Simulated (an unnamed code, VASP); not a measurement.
## One calculation of TaF, two programs

```
CELL_PARAMETERS angstrom
3.93937 0.00000 0.00000
0.00000 3.93937 0.00000
0.00000 0.00000 4.41354
ATOMIC_POSITIONS crystal
Ta 0.00000 0.50000 0.00000
Ta 0.50000 0.00000 0.50000
F 0.00000 0.00000 0.00000
F 0.00000 0.00000 0.50000
```

Alike in both runs: functional PBE; k mesh 5 × 5 × 6; occupations gaussian, width 0.2 eV; no spin polarisation.

The unnamed code relaxed the structure, and its values are those at the end. VASP's run is a single point on that final structure, the one shown.

|  | VASP | unnamed code |
| --- | --- | --- |
| version | VASP 6.6.1 | unnamed code |
| potentials or method | VASP PAW PBE potentials, release 64 (Ta_pv, F) | scalar-relativistic, plane waves, PAW |
| plane-wave cutoff (eV) | 600 | 420 |
| valence electrons in the cell | 36 | 40 |

```tsv
	VASP	unnamed code	unnamed code less VASP
gap on the k mesh at the Fermi level (eV)	none	none	-
pressure (GPa)	0.3	0.2	-0.09
```

A gap of «none» marks a metal or a gap that the smearing closes. VASP's potentials hold 36 valence electrons a cell and the unnamed code's 40, so a difference there can come from the potentials and not from the codes.

Neither program's run includes spin-orbit coupling.

How long it took:

- unnamed code: 23 s of wall time on 1 thread of an Arm Neoverse V2, started by `dft run input.yaml --threads 1 --pin off --max-ram 2560MiB --backend cpu --events-out ev --progress --plain --runs-dir out`.

Each run was timed once on a shared host, so it is rough. The unnamed code's time covers its whole relaxation, of 11 steps. The unnamed code was a development build. These times show the scale of the cost.
